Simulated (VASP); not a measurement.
# MnO (Fm-3m) in VASP: vibrations by perturbation theory with PBE

Aim: the vibrations by perturbation theory of MnO with PBE.

Everything below comes from runs of VASP 6.6.1. Logs are shortened: lines on timing, memory, paths and dates and some standing lists are left out, and cuts for length are marked.

**1. The cell of the first run**

It takes space group Fm-3m (No. 225, cubic). The conventional cell has a = 4.445 Å, b = 4.445 Å, c = 4.445 Å, α = 90.00°, β = 90.00°, γ = 90.00°. Within 2.9 Å of Mn (site symmetry m-3m) lie 6 O at 2.22 Å. O (site symmetry m-3m) has 6 Mn at 2.22 Å within 2.9 Å.

**2. Vibrations by perturbation theory, PBE, collinear spin, ferromagnetic start**

The input, INCAR:

```
  PREC = Accurate
  ENCUT = 600
  EDIFF = 1E-8
  ISMEAR = -1
  SIGMA = 0.05
  LREAL = False
  LASPH = True
  NELM = 200
  ALGO = Normal
  ISIF = 2
  LWAVE = False
  LCHARG = False
  ISPIN = 2
  MAGMOM = 4.5 0
  LORBIT = 11
  LMAXMIX = 4
  GGA = PE
  IBRION = 8
  NSW = 1
  GGA_COMPAT = False
```

The input, KPOINTS:

```
Automatic mesh
0
Gamma
  8 8 8
```

The input, POSCAR:

```
MnO
1.0
    0.0000000000      2.2225000000      2.2225000000
    2.2225000000      0.0000000000      2.2225000000
    2.2225000000      2.2225000000      0.0000000000
Mn O
1 1
Direct
    0.0000000000      0.0000000000      0.0000000000
    0.5000000000      0.5000000000      0.5000000000
```

Potentials or basis: VASP PAW PBE potentials, release 64 (Mn_pv, O).

Command:

```
$ cat potpaw_PBE.64/Mn_pv/POTCAR potpaw_PBE.64/O/POTCAR > POTCAR
$ mpirun -np 1 vasp_std > vasp.out
```

OUTCAR:

```text
PREC = Accurate
   ENCUT = 600
   EDIFF = 1E-8
   ISMEAR = -1
   LREAL = False
   LASPH = True
   NELM = 200
   ISIF = 2
   ISPIN = 2
   LORBIT = 11
   GGA = PE
   IBRION = 8
   NSW = 1

 ion  position               nearest neighbor table
   1  0.000  0.000  0.000-   2 2.22   2 2.22   2 2.22   2 2.22   2 2.22   2 2.22
   2  0.500  0.500  0.500-   1 2.22   1 2.22   1 2.22   1 2.22   1 2.22   1 2.22

  LATTYP: Found a face centered cubic cell.
 ALAT       =     4.4450000000

  Lattice vectors:

 A1 = (   0.0000000000,   2.2225000000,   2.2225000000)
 A2 = (   2.2225000000,   0.0000000000,   2.2225000000)
 A3 = (   2.2225000000,   2.2225000000,   0.0000000000)

Analysis of symmetry for initial positions (statically):
=====================================================================
 Subroutine PRICEL returns:
 Original cell was already a primitive cell.

 Routine SETGRP: Setting up the symmetry group for a
 face centered cubic supercell.

 Subroutine GETGRP returns: Found 48 space group operations
 (whereof 48 operations were pure point group operations)
 out of a pool of 48 trial point group operations.

The static configuration has the point symmetry O_h .

Analysis of symmetry for dynamics (positions and initial velocities):
=====================================================================
 Subroutine PRICEL returns:
 Original cell was already a primitive cell.

 Routine SETGRP: Setting up the symmetry group for a
 face centered cubic supercell.

 Subroutine GETGRP returns: Found 48 space group operations
 (whereof 48 operations were pure point group operations)
 out of a pool of 48 trial point group operations.

The dynamic configuration has the point symmetry O_h .

Analysis of structural, dynamic, and magnetic symmetry:
[... 1056 lines left out ...]
     2.222500000  0.000000000  2.222500000     0.224971879 -0.224971879  0.224971879
     2.222500000  2.222500000  0.000000000     0.224971879  0.224971879 -0.224971879

 POSITION                                       TOTAL-FORCE (eV/Angst)
 -----------------------------------------------------------------------------------
      0.00000      0.00000      0.00000         0.000000      0.000000      0.000000
      2.22250      2.22250      2.22250        -0.000000     -0.000000     -0.000000
 -----------------------------------------------------------------------------------
    total drift:                                0.000000      0.000000      0.000000

  FREE ENERGIE OF THE ION-ELECTRON SYSTEM (eV)
  ---------------------------------------------------
  free  energy   TOTEN  =       -16.4085535398 eV

  energy  without entropy=      -16.4010109731  energy(sigma->0) =      -16.40478226

[... ionic steps 2 to 3 ...]

--------------------------------------- Ionic step        4  -------------------------------------------

------------------------ aborting loop because EDIFF is reached ----------------------------------------

[... ionic steps 5 to 6 ...]

--------------------------------------- Ionic step        7  -------------------------------------------

 Free energy of the ion-electron system (eV)
  ---------------------------------------------------
  ---------------------------------------------------
  free energy    TOTEN  =        -0.35975676 eV

  energy without entropy =       -0.35975675

------------------------ aborting loop because EDIFF is reached ----------------------------------------

 INTERNAL STRAIN TENSOR  FOR ION    2  DIRECTION 1   (eV/Angst):
 -----------------------------------------------------------------------------
    -0.00068 -0.00000  0.00000
    -0.00000  0.00551 -0.00000
     0.00000 -0.00000  0.00551

 INTERNAL STRAIN TENSOR FOR ION    2 for displacements in x,y,z  (eV/Angst):
          X           Y           Z          XY          YZ          ZX
  --------------------------------------------------------------------------------
  x     0.00000     0.00000     0.00000     0.00000     0.00000     0.00000
  y     0.00000     0.00000     0.00000     0.00000     0.00000     0.00000
  z     0.00000     0.00000     0.00000     0.00000     0.00000     0.00000

 SECOND DERIVATIVES (NOT SYMMETRIZED)
 ------------------------------------
               1X          1Y          1Z          2X          2Y          2Z
  1X    -3.642801    0.000000    0.000000    3.642801    0.000000    0.000000
  1Y     0.000000   -3.642801    0.000000    0.000000    3.642801    0.000000
  1Z     0.000000    0.000000   -3.642801    0.000000    0.000000    3.642801
  2X     3.638658    0.000000    0.000000   -3.638658    0.000000    0.000000
  2Y     0.000000    3.638658    0.000000    0.000000   -3.638658    0.000000
  2Z     0.000000    0.000000    3.638658    0.000000    0.000000   -3.638658

 Eigenvectors and eigenvalues of the dynamical matrix
 ----------------------------------------------------

   1 f  =    8.472667 THz    53.235339 2PiTHz  282.617763 cm-1    35.040121 meV
             X         Y         Z           dx          dy          dz
      0.000000  0.000000  0.000000     0.000000    0.000000   -0.475129
      2.222500  2.222500  2.222500     0.000000    0.000000    0.879916
[... 21 lines left out ...]
   6 f/i=    0.002015 THz     0.012663 2PiTHz    0.067227 cm-1     0.008335 meV
             X         Y         Z           dx          dy          dz
      0.000000  0.000000  0.000000     0.598351   -0.131020   -0.631714
      2.222500  2.222500  2.222500     0.323092   -0.070747   -0.341107

--------------------------------------------------------------------------------------------------------

 ELASTIC MODULI CONTR FROM IONIC RELAXATION (kBar)
 Direction    XX          YY          ZZ          XY          YZ          ZX
 --------------------------------------------------------------------------------
 XX           0.0000      0.0000      0.0000      0.0000      0.0000      0.0000
 YY           0.0000      0.0000      0.0000      0.0000      0.0000      0.0000
 ZZ           0.0000      0.0000      0.0000      0.0000      0.0000      0.0000
 XY           0.0000      0.0000      0.0000      0.0000      0.0000      0.0000
 YZ           0.0000      0.0000      0.0000      0.0000      0.0000      0.0000
 ZX           0.0000      0.0000      0.0000      0.0000      0.0000      0.0000
 --------------------------------------------------------------------------------

 total charge

# of ion       s       p       d       tot
------------------------------------------
    1        0.203   6.176   4.976  11.355
    2        1.558   3.417   0.000   4.975
--------------------------------------------------
tot          1.760   9.594   4.976  16.330

 magnetization (x)

# of ion       s       p       d       tot
------------------------------------------
    1        0.034   0.026   4.279   4.339
    2        0.030   0.173   0.000   0.203
--------------------------------------------------
tot          0.064   0.199   4.279   4.542
```

OSZICAR:

```text
N       E                     dE             d eps       ncg     rms          rms(c)
DAV:   1     0.169147257127E+03    0.16915E+03   -0.12105E+04  1740   0.165E+03
DAV:   2    -0.104928201591E+02   -0.17964E+03   -0.17012E+03  1894   0.401E+02
[... 48 lines left out ...]
RMM:   6    -0.359780597421E+00   -0.14553E-04   -0.22174E-06  6031   0.181E-02    0.783E-03
RMM:   7    -0.359765678637E+00    0.14919E-04   -0.31724E-07  5940   0.665E-03    0.904E-04
RMM:   8    -0.359759913396E+00    0.57652E-05   -0.27491E-08  6137   0.181E-03    0.513E-04
RMM:   9    -0.359756395453E+00    0.35179E-05   -0.70318E-09  6078   0.822E-04    0.112E-04
RMM:  10    -0.359756758412E+00   -0.36296E-06   -0.25386E-09  6192   0.275E-04    0.359E-05
RMM:  11    -0.359756756794E+00    0.16186E-08   -0.14460E-09  5972   0.993E-05    0.195E-05
 Linear response finished
```

stdout:

```text
POSCAR found type information on POSCAR MnO
 POSCAR found :  2 types and       2 ions
 scaLAPACK will be used
 LDA part: xc-table for (Slater+PW92), standard interpolation
 POSCAR, INCAR and KPOINTS ok, starting setup
 FFT: planning ... GRIDC
 FFT: planning ... GRID_SOFT
 FFT: planning ... GRID
 WAVECAR not read
 entering main loop
 Linear response reoptimize wavefunctions to high precision
 Linear response DOF=           2
 Linear response progress:
 first order change of Fermi-energy  -0.15535E-04
 force on displaced ion       1 direction 1 :  -3.643   0.000   0.000
 Linear response progress:
 first order change of Fermi-energy   0.86302E-03
 force on displaced ion       2 direction 1 :  -3.639   0.000   0.000
 Linear response finished
```

It took 3.5 min on 1 thread of Intel Xeon (Emerald Rapids), shared host; peak memory 0.26 GiB.

What came out:

```yaml
Net_moment: 4.78 μB per cell
Site_moments: Mn +4.34; O +0.20 μB
Valence_electrons_inside_the_program's_atomic_spheres: Mn 11.36; O 4.97
Highest_phonon_frequency_at_Γ_LO-TO_splitting_left_out: 283 cm⁻¹
```

Phonon frequencies in cm⁻¹ (negative: imaginary):
| q point | frequencies |
| --- | --- |
| (0.000, 0.000, 0.000) | 0 0 0 283 283 283 |

Caveat: a cell with one magnetic atom can't hold antiferromagnetic order, which such compounds often take.
